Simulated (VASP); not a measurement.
# BaTiO3 (P1) in VASP: further runs

The runs below take BaTiO3 through single point, with PBE.

All numbers are computed with VASP 6.6.1; they aren't measurements. Logs are shortened: lines on timing, memory, paths and dates and some standing lists are left out, and cuts for length are marked.

## (1) The cell of the first run

The typed cell holds 5 atoms: a = 3.974 Å, b = 4.210 Å, c = 3.994 Å, α = 90.27°, β = 91.09°, γ = 88.62°.

## (2) Single point, PBE

INCAR

```
SYSTEM = BaTiO3
ALGO     = Normal         ! electronic algorithm
EDIFF    = 1E-6           ! SCF threshold, eV
ENCUT    = 1340           ! plane-wave cutoff, eV
GGA      = PE             ! functional
GGA_COMPAT= .FALSE.      
ISIF     = 2              ! what is computed and relaxed
ISMEAR   = 0              ! smearing method
LASPH    = .TRUE.         ! aspherical terms in the spheres
LCHARG   = .TRUE.         ! write CHGCAR
LELF     = .TRUE.         ! ELF
LREAL    = .FALSE.        ! projectors in reciprocal space
LVHAR    = .TRUE.       
LWAVE    = .FALSE.        ! write WAVECAR
NBANDS   = 28             ! bands
NELM     = 120            ! most SCF steps
PREC     = Accurate       ! precision mode
SIGMA    = 0.01           ! smearing width, eV
```

KPOINTS

```
k-points
0
G
  4 4 4
  0 0 0
```

POSCAR

```
BaTiO3
1.0
    3.9738700000      0.0491400000     -0.0376400000
    0.0491400000      4.2095200000     -0.0094600000
   -0.0378100000     -0.0095100000      3.9934200000
Ba Ti O
1 1 3
Direct
    0.0072414868      0.9970746646      0.0281481726
    0.5262100000      0.5032200000      0.4668900000
    0.4648300000      0.5315200000      0.0142500000
    0.4559600000      0.9838900000      0.4934600000
    0.0050800000      0.4811500000      0.5275000000
```

Potentials or basis: VASP PAW PBE potentials, release 64 (Ba_sv, Ti_sv, O_h).

Started as:

```console
$ cat potpaw_PBE.64/Ba_sv/POTCAR potpaw_PBE.64/Ti_sv/POTCAR potpaw_PBE.64/O_h/POTCAR > POTCAR
$ mpirun -np 1 vasp_std > vasp.out
```

OUTCAR:

```text
SYSTEM = BaTiO3
   EDIFF = 1E-6
   ENCUT = 1340
   GGA = PE
   ISIF = 2
   ISMEAR = 0
   LASPH = .TRUE.
   LREAL = .FALSE.
   NELM = 120
   PREC = Accurate

 ion  position               nearest neighbor table
   1  0.007  0.997  0.028-   4 2.55   3 2.64   4 2.81   5 2.84   5 2.86   4 2.90   3 2.93   5 2.95
                             3 2.95   5 2.96   4 3.03   3 3.08   2 3.34   2 3.37   2 3.38   2 3.45
   2  0.526  0.503  0.467-   3 1.82   5 1.91   4 2.04   5 2.09   3 2.21   4 2.21   1 3.34   1 3.37
                             1 3.38   1 3.45   1 3.59   1 3.60   1 3.68   1 3.77
   3  0.465  0.532  0.014-   2 1.82   2 2.21   1 2.64   1 2.93   1 2.95   1 3.08
   4  0.456  0.984  0.493-   2 2.04   2 2.21   1 2.55   1 2.81   1 2.90   1 3.03
   5  0.005  0.481  0.528-   2 1.91   2 2.09   1 2.84   1 2.86   1 2.95   1 2.96

  LATTYP: Found a triclinic cell.
 ALAT       =     5.8585845446
 B/A-ratio  =     0.6783809346
 C/A-ratio  =     0.9881171608
 COS(alpha) =     0.0044097203
 COS(beta)  =     0.5231982337
 COS(gamma) =     0.6956669043

  Lattice vectors:

 A1 = (  -4.0230100000,  -4.2586600000,   0.0471000000)
 A2 = (  -3.9738700000,  -0.0491400000,   0.0376400000)
 A3 = (  -0.0113300000,  -4.2000100000,  -3.9839600000)

Analysis of symmetry for initial positions (statically):
=====================================================================
 Subroutine PRICEL returns:
 Original cell was already a primitive cell.

 Routine SETGRP: Setting up the symmetry group for a
 triclinic supercell.

 Subroutine GETGRP returns: Found  1 space group operations
 (whereof  1 operations were pure point group operations)
 out of a pool of  2 trial point group operations.

The static configuration has the point symmetry C_1 .

Analysis of symmetry for dynamics (positions and initial velocities):
=====================================================================
 Subroutine PRICEL returns:
 Original cell was already a primitive cell.

 Routine SETGRP: Setting up the symmetry group for a
 triclinic supercell.

 Subroutine GETGRP returns: Found  1 space group operations
 (whereof  1 operations were pure point group operations)
 out of a pool of  2 trial point group operations.

The dynamic configuration has the point symmetry C_1 .

 Subroutine INISYM returns: Found  1 space group operations
 (whereof  1 operations are pure point group operations),
 and found     1 'primitive' translations

----------------------------------------------------------------------------------------

                                     Primitive cell

  volume of cell :      66.7863

  direct lattice vectors                    reciprocal lattice vectors
     3.973870000  0.049140000 -0.037640000     0.251702638 -0.002932921  0.002376155
     0.049140000  4.209520000 -0.009460000    -0.002932917  0.237592223  0.000538037
    -0.037810000 -0.009510000  3.993420000     0.002365477  0.000535187  0.250435599

  length of vectors
     3.974352059  4.209817438  3.993610313     0.251730940  0.237610934  0.250447342

  position of ions in fractional coordinates (direct lattice)
     0.007241487  0.997074665  0.028148173
     0.526210000  0.503220000  0.466890000
     0.464830000  0.531520000  0.014250000
     0.455960000  0.983890000  0.493460000
     0.005080000  0.481150000  0.527500000

  ion indices of the primitive-cell ions
   primitive index   ion index
                 1           1
                 2           2
                 3           3
                 4           4
                 5           5

----------------------------------------------------------------------------------------

 KPOINTS: k-points

Automatic generation of k-mesh.
 Grid dimensions read from file:
 generate k-points for:    4    4    4

 Generating k-lattice:

  Cartesian coordinates                     Fractional coordinates (reciprocal lattice)
     0.062925660 -0.000733230  0.000594039     0.250000000  0.000000000  0.000000000
    -0.000733229  0.059398056  0.000134509    -0.000000000  0.250000000  0.000000000
     0.000591369  0.000133797  0.062608900     0.000000000  0.000000000  0.250000000

  Length of vectors
     0.062932735  0.059402733  0.062611835

  Shift w.r.t. Gamma in fractional coordinates (k-lattice)
     0.000000000  0.000000000  0.000000000

 Subroutine IBZKPT returns following result:
 ===========================================

 Found     36 irreducible k-points:

 Following reciprocal coordinates:
            Coordinates               Weight
  0.000000  0.000000  0.000000      1.000000
  0.250000 -0.000000  0.000000      2.000000
  0.500000 -0.000000  0.000000      1.000000
 -0.000000  0.250000 -0.000000      2.000000
  0.250000  0.250000 -0.000000      2.000000
  0.500000  0.250000  0.000000      2.000000
[... 16 lines left out ...]
  0.000000 -0.250000  0.250000      2.000000
  0.250000 -0.250000  0.250000      2.000000
 [... further k-points ...]
   k-points           NKPTS =     36   k-points in BZ     NKDIM =     36   number of bands    NBANDS=     28
   number of dos      NEDOS =    301   number of ions     NIONS =      5
   total plane-waves  NPLWV = 115200
   dimension x,y,z NGX =    48 NGY =   50 NGZ =   48
   dimension x,y,z NGXF=    96 NGYF=  100 NGZF=   96
   ions per type =               1   1   3
   NGX,Y,Z   is equivalent  to a cutoff of  20.08, 19.75, 19.98 a.u.
   NGXF,Y,Z  is equivalent  to a cutoff of  40.16, 39.49, 39.96 a.u.
 SYSTEM =  BaTiO3
   PREC   = accura    normal or accurate (medium, high low for compatibility)
   ISTART =      0    job   : 0-new  1-cont  2-samecut
   ICHARG =      2    charge: 1-file 2-atom 10-const
   ISPIN  =      1    spin polarized calculation?
   LNONCOLLINEAR =      F non collinear calculations
   LSORBIT =      F    spin-orbit coupling
   LASPH  =      T    aspherical Exc in radial PAW
   ENCUT  = 1340.0 eV  98.49 Ry    9.92 a.u.  11.86 12.57 11.92*2*pi/ulx,y,z
   NELM   =    120;   NELMIN=  2; NELMDL= -5     # of ELM steps
   EDIFF  = 0.1E-05   stopping-criterion for ELM
   LREAL  =      F    real-space projection
   EDIFFG = 0.1E-04   stopping-criterion for IOM
   NSW    =      0    number of steps for IOM
   IBRION =     -1    ionic relax: 0-MD 1-quasi-New 2-CG
   NFREE  =      0    steps in history (QN), initial steepest desc. (CG)
   ISIF   =      2    stress and relaxation
   ISYM   =      2    0-nonsym 1-usesym 2-fastsym
   POTIM  = 0.5000    time-step for ionic-motion
   TEBEG  =    0.0;   TEEND  =   0.0 temperature during run
   PSTRESS=    0.0 pullay stress
   NELECT =      40.0000    total number of electrons
   NUPDOWN=      -1.0000    fix difference up-down
   EMIN   =  10.00;   EMAX   =-10.00  energy-range for DOS
   EFERMI =   0.00;   METHOD = LEGACY
   ISMEAR =     0;   SIGMA  =   0.01  broadening in eV -4-tet -1-fermi 0-gaus
   EFERMI_NEDOS =   21; number of points for ismear=-14 and -15
   IALGO  =     38    algorithm
   IMIX   =      4    mixing-type and parameters
     AMIX     =   0.40;   BMIX     =  1.00
     AMIX_MAG =   1.60;   BMIX_MAG =  1.00
  volume/ion in A,a.u.               =      13.36        90.14
  Fermi-wavevector in a.u.,A,eV,Ry     =   1.379957  2.607741 25.909334  1.904282
  Thomas-Fermi vector in A             =   2.504879
   LORBIT       =      0    0 simple, 1 ext, 2 COOP (PROOUT), +10 PAW based schemes
   GGA     = PE    functional components
   LHFCALC =     F    Hartree Fock is set to
   AEXX    =    0.0000 exact exchange contribution
   IVDW    =     0    specifies the selected vdW correction
   LEPSILON=     F    determine dielectric tensor
   LRPA    =     F    only Hartree local field effects (RPA)
 non-spin polarized calculation
 Gauss-broadening in eV      SIGMA  =   0.01
  energy-cutoff  :     1340.00
  volume of cell :       66.79
 maximum number of plane-waves:      7460
   NGX = 23   NGY = 25   NGZ = 23

 number of electron      39.9999999 magnetization

 Free energy of the ion-electron system (eV)
  ---------------------------------------------------
  ext. energy  EPLUGINS =         0.00000000
  ---------------------------------------------------
  free energy    TOTEN  =       -39.53807239 eV

  energy without entropy =      -39.53807239  energy(sigma->0) =      -39.53807239

 E-fermi :   4.1074     XC(G=0): -11.0276

 val. band max:        3.8895261111   @ k =   0.5000   0.5000   0.5000
 cond. band min:       5.9997901737   @ k =   0.0000   0.0000   0.0000
 fundamental gap:      2.1102640627
 Fermi energy:         4.1073675495

 k-point     1 :       0.0000    0.0000    0.0000
  band No.  band energies     occupation
      1     -52.6967      2.00000
      2     -28.9780      2.00000
      3     -28.9125      2.00000
      4     -28.8978      2.00000
      5     -21.0294      2.00000
      6     -13.0475      2.00000
[... 20 lines left out ...]
     27       9.1536      0.00000
     28      10.6396      0.00000

 k-point     2 :       0.2500   -0.0000    0.0000
  band No.  band energies     occupation
      1     -52.6961      2.00000
      2     -28.9771      2.00000
      3     -28.9307      2.00000
      4     -28.9054      2.00000
      5     -20.9723      2.00000
      6     -13.0507      2.00000
[... 20 lines left out ...]
     27      10.1214      0.00000
     28      11.9757      0.00000

 k-point     3 :       0.5000   -0.0000    0.0000
  band No.  band energies     occupation
      1     -52.6956      2.00000
      2     -28.9768      2.00000
      3     -28.9558      2.00000
      4     -28.9053      2.00000
      5     -20.9138      2.00000
      6     -13.1393      2.00000
[... 20 lines left out ...]
     27      11.3535      0.00000
     28      11.9324      0.00000

 k-point     4 :      -0.0000    0.2500   -0.0000
  band No.  band energies     occupation
      1     -52.6965      2.00000
      2     -28.9775      2.00000
      3     -28.9230      2.00000
      4     -28.8995      2.00000
      5     -20.9914      2.00000
      6     -13.1686      2.00000
[... 578 lines left out ...]
     27      11.6080      0.00000
     28      12.1109      0.00000

 k-point    23 :       0.0000   -0.2500    0.2500
  band No.  band energies     occupation
      1     -52.6960      2.00000
      2     -29.0024      2.00000
      3     -28.9218      2.00000
      4     -28.8985      2.00000
      5     -20.9439      2.00000
      6     -12.9882      2.00000
[... 20 lines left out ...]
     27      11.0061      0.00000
     28      11.9741      0.00000

 k-point    24 :       0.2500   -0.2500    0.2500
  band No.  band energies     occupation
      1     -52.6954      2.00000
      2     -29.0013      2.00000
      3     -28.9307      2.00000
      4     -28.9149      2.00000
      5     -20.8985      2.00000
      6     -12.8306      2.00000
[... 20 lines left out ...]
     27      11.2335      0.00000
     28      11.6882      0.00000

 [... further k-points ...]

------------------------ aborting loop because EDIFF is reached ----------------------------------------

  FORCE on cell =-STRESS in cart. coord.  units (eV):
  Direction    XX          YY          ZZ          XY          YZ          ZX
  --------------------------------------------------------------------------------------
  -------------------------------------------------------------------------------------
  Total        1.0405096     -1.8450513      2.4106183     -0.9263358      0.5508356      0.6294098
  in kB       24.9614160    -44.2620536     57.8297824    -22.2224314     13.2143294     15.0992933
  external PRESSURE =      12.8430483 kB  Pullay stress =       0.0000000 kB

 VOLUME and BASIS-vectors are now :
 -----------------------------------------------------------------------------
  energy-cutoff  :     1340.00
  volume of cell :       66.79
      direct lattice vectors                 reciprocal lattice vectors
     3.973870000  0.049140000 -0.037640000     0.251702638 -0.002932921  0.002376155
     0.049140000  4.209520000 -0.009460000    -0.002932917  0.237592223  0.000538037
    -0.037810000 -0.009510000  3.993420000     0.002365477  0.000535187  0.250435599

 POSITION                                       TOTAL-FORCE (eV/Angst)
 -----------------------------------------------------------------------------------
      0.07671      4.19729      0.10270        -0.340570      0.143132     -1.065213
      2.09817      2.13973      1.83992        -0.548349      0.642416      0.901374
      1.87275      2.26015      0.03438         1.045581     -0.950275      0.243382
      1.84162      4.15942      1.94412         1.367298      0.089467      0.408846
      0.02389      2.02064      2.10179        -1.523960      0.075259     -0.488390
 -----------------------------------------------------------------------------------
    total drift:                                0.000823      0.000226     -0.000011

  FREE ENERGIE OF THE ION-ELECTRON SYSTEM (eV)
  ---------------------------------------------------
  free  energy   TOTEN  =       -39.5380723929 eV

  energy  without entropy=      -39.5380723929  energy(sigma->0) =      -39.53807239
```

Run time: 5.7 min. Hardware: 1 thread of AMD EPYC 7R43 (Zen 3), shared host; peak memory 0.47 GiB.

What came out:

```yaml
Free_energy: -39.5381 eV
Pressure: 1.3 GPa
Largest_force: 1.602 eV/Å
Band_gap_on_the_k_mesh: 2.11 eV (least direct gap 2.44 eV)
```

Forces in eV/Å, atoms in the order of the input:
```
Ba  -0.341  0.143 -1.065
Ti  -0.548  0.642  0.901
O    1.046 -0.950  0.243
O    1.367  0.089  0.409
O   -1.524  0.075 -0.488
```

Stress tensor (GPa, compression positive):
```
 2.50 -2.22  1.51
-2.22 -4.43  1.32
 1.51  1.32  5.78
```

Caveat: the stress differs along the axes, from -4 to 6 GPa; spin-orbit coupling is left out, which moves the levels of the heavy elements; forces of over 1 eV/Å act on the atoms, so gaps and moduli don't describe the material at rest.

## (3) Single point, PBE

INCAR

```
PREC = Accurate ; ENCUT = 1340
EDIFF = 1E-6 ; ISMEAR = 0
SIGMA = 0.01 ; LREAL = False
LASPH = True ; NELM = 120
ALGO = Normal ; ISIF = 2
LWAVE = False ; LCHARG = True
GGA = PE ; LELF = True
LVHAR = True ; NBANDS = 28
GGA_COMPAT = False
```

KPOINTS

```
Automatic mesh
0
Gamma
  4 4 4
```

POSCAR: that of step 2 with these lines changed.

```diff
@@ -8,3 +8,3 @@
 Direct
-    0.0072414868      0.9970746646      0.0281481726
+    0.0034659472      0.9971186583      0.0281126905
     0.5262100000      0.5032200000      0.4668900000
```

Potentials or basis: VASP PAW PBE potentials, release 64 (Ba_sv, Ti_sv, O_h).

Started as:

```console
$ cat potpaw_PBE.64/Ba_sv/POTCAR potpaw_PBE.64/Ti_sv/POTCAR potpaw_PBE.64/O_h/POTCAR > POTCAR
$ mpirun -np 1 vasp_std > vasp.out
```

Wall time 6 min (1 thread of AMD EPYC 7R13 (Zen 3), shared host); peak memory 0.48 GiB.

It converged, with:

| Property | Result |
| --- | --- |
| Free energy | -39.5424 eV |
| Pressure | 1.2 GPa |
| Largest force | 1.615 eV/Å |
| Band gap on the k mesh | 2.11 eV (least direct gap 2.44 eV) |

Forces on the atoms (eV/Å):
```
Ba  -0.236  0.126 -1.047
Ti  -0.599  0.645  0.899
O    1.032 -0.938  0.241
O    1.341  0.092  0.394
O   -1.538  0.074 -0.487
```

Stress tensor (GPa, compression positive):
```
 2.32 -2.14  1.35
-2.14 -4.49  1.33
 1.35  1.33  5.67
```

Levels at points of the mesh, in eV from the valence-band top:
| k point | band 16 | band 17 | band 18 | band 19 | band 20 | band 21 | band 22 | band 23 | band 24 | band 25 |
| --- | --- | --- | --- | --- | --- | --- | --- | --- | --- | --- |
| (0.00, 0.00, 0.00) | -1.46 | -1.15 | -0.83 | -0.43 | -0.34 | 2.11 | 2.27 | 2.94 | 3.81 | 4.54 |
| (0.50, 0.00, 0.00) | -2.00 | -1.80 | -1.72 | -0.82 | -0.73 | 2.30 | 3.56 | 3.73 | 3.95 | 5.58 |
| (0.00, 0.50, 0.00) | -2.06 | -1.57 | -1.24 | -1.16 | -0.77 | 2.88 | 3.00 | 3.34 | 4.50 | 5.21 |
| (0.50, 0.50, 0.00) | -2.31 | -1.41 | -1.37 | -1.28 | -0.15 | 3.20 | 3.67 | 3.75 | 4.74 | 6.53 |
| (0.00, 0.00, 0.50) | -1.95 | -1.83 | -1.48 | -1.07 | -0.77 | 2.41 | 3.40 | 3.70 | 3.96 | 5.70 |
| (0.50, 0.00, 0.50) | -2.93 | -1.44 | -0.68 | -0.48 | -0.14 | 3.55 | 3.64 | 3.87 | 4.29 | 7.09 |
| (0.00, 0.50, 0.50) | -2.15 | -1.58 | -1.13 | -1.10 | -0.24 | 3.05 | 3.70 | 3.76 | 4.67 | 6.75 |
| (0.50, 0.50, 0.50) | -2.28 | -2.17 | -0.18 | -0.05 | 0.00 | 3.66 | 3.86 | 4.01 | 5.74 | 6.09 |

Caveat: the stress differs along the axes, from -4 to 6 GPa; spin-orbit coupling is left out, which moves the levels of the heavy elements; forces of over 1 eV/Å act on the atoms, so gaps and moduli don't describe the material at rest. A k mesh can miss the band edges.
